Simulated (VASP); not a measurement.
**LiNbO3: single point with PBE**

LiNbO3:

```
Li Nb O
1.0
     2.55060    1.47259    4.36857
    -2.55060    1.47259    4.36857
     0.00000   -2.94518    4.36857
Li Nb O
2 2 6
Direct
  0.25000 0.25000 0.25000
  0.75000 0.75000 0.75000
  0.00000 0.00000 0.00000
  0.50000 0.50000 0.50000
  0.13034 0.36966 0.75000
  0.75000 0.13034 0.36966
  0.36966 0.75000 0.13034
  0.86966 0.63034 0.25000
  0.25000 0.86966 0.63034
  0.63034 0.25000 0.86966
```

| Property | Result |
| --- | --- |
| Program | VASP 6.6.1 |
| Task | single point |
| Functional | PBE |
| Potentials or basis | VASP PAW PBE potentials, release 64 (Li_sv, Nb_sv, O) |
| Cutoff | 520 eV |
| k mesh | 6 × 6 × 6 |
| Occupations | gaussian, width 0.05 eV |
| Spin | no spin polarisation |
| Dipole correction | no |
| Further INCAR settings | ALGO = Normal; EDIFF = 1e-07; NBANDS = 45 |

```json
{
 "Largest force": "0.782 eV/Å",
 "Band gap on the k mesh": "2.82 eV (least direct gap 2.88 eV)"
}
```

Forces in eV/Å, atoms in the order of the input:
```
Li   0.000  0.000  0.000
Li   0.000  0.000  0.000
Nb   0.000  0.000  0.000
Nb   0.000  0.000  0.000
O   -0.782  0.000  0.000
O    0.391 -0.677  0.000
O    0.391  0.677  0.000
O    0.782  0.000  0.000
O   -0.391  0.677  0.000
O   -0.391 -0.677  0.000
```

Levels at points of the mesh, in eV from the valence-band top:
| k point | band 32 | band 33 | band 34 | band 35 | band 36 | band 37 |
| --- | --- | --- | --- | --- | --- | --- |
| (0.00, 0.00, 0.00) | -0.29 | -0.29 | 0.00 | 2.88 | 2.88 | 2.95 |
| (0.50, 0.00, 0.00) | -0.31 | -0.26 | -0.26 | 4.64 | 4.64 | 4.70 |
| (0.50, 0.50, 0.00) | -0.45 | -0.34 | -0.23 | 2.82 | 4.05 | 4.46 |
| (0.50, 0.50, 0.50) | -0.42 | -0.42 | -0.42 | 4.52 | 4.52 | 5.00 |

Wall time 99 s on 1 thread of Intel(R) Xeon(R) 6975P-C (Granite Rapids), with other jobs on the host, peak memory 0.3 GiB.

 A k mesh can miss the band edges.
